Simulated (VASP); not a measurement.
GaP2: single point with PBE

The system is GaP2.

```
Ga P
1.0
     3.23578    0.00000    0.00000
    -1.61789    2.80227    0.00000
     0.00000    0.00000    6.95677
Ga P
1 2
Cartesian
  0.0000 1.8682 6.6275
  0.0000 1.8682 2.3375
  0.0000 0.0000 3.5787
```

The cell was generated, and may not be a known phase.

```yaml
Program: VASP 6.6.1
Task: single point
Functional: PBE
Potentials_or_basis: VASP PAW PBE potentials, release 64 (Ga_d, P)
Cutoff: 500 eV
k_mesh: 7 × 7 × 3
Occupations: gaussian, width 0.2 eV
Spin: no spin polarisation
```

The pressure is -0.1 GPa. The largest force is 0.035 eV/Å and the band gap on the k mesh is zero (an odd number of electrons rules out a gap without spin polarisation).

Forces on the atoms (eV/Å):
```
Ga   0.000  0.000 -0.006
P    0.000  0.000  0.035
P    0.000  0.000 -0.029
```

Stress tensor (GPa, compression positive):
```
 0.01  0.00  0.00
 0.00  0.01  0.00
 0.00  0.00 -0.23
```

Levels at points of the mesh, in eV from the Fermi level:
```tsv
k point	band 9	band 10	band 11	band 12	band 13	band 14
(0.00, 0.00, 0.00)	-1.75	-1.75	-1.31	1.04	2.26	2.26
```

Wall time 15 s on 1 thread of Intel Xeon 8481C, with other jobs on the host, peak memory 0.18 GiB.

Caveat: an odd number of electrons without spin polarisation forces a metal; a magnetic or distorted state may lie lower.
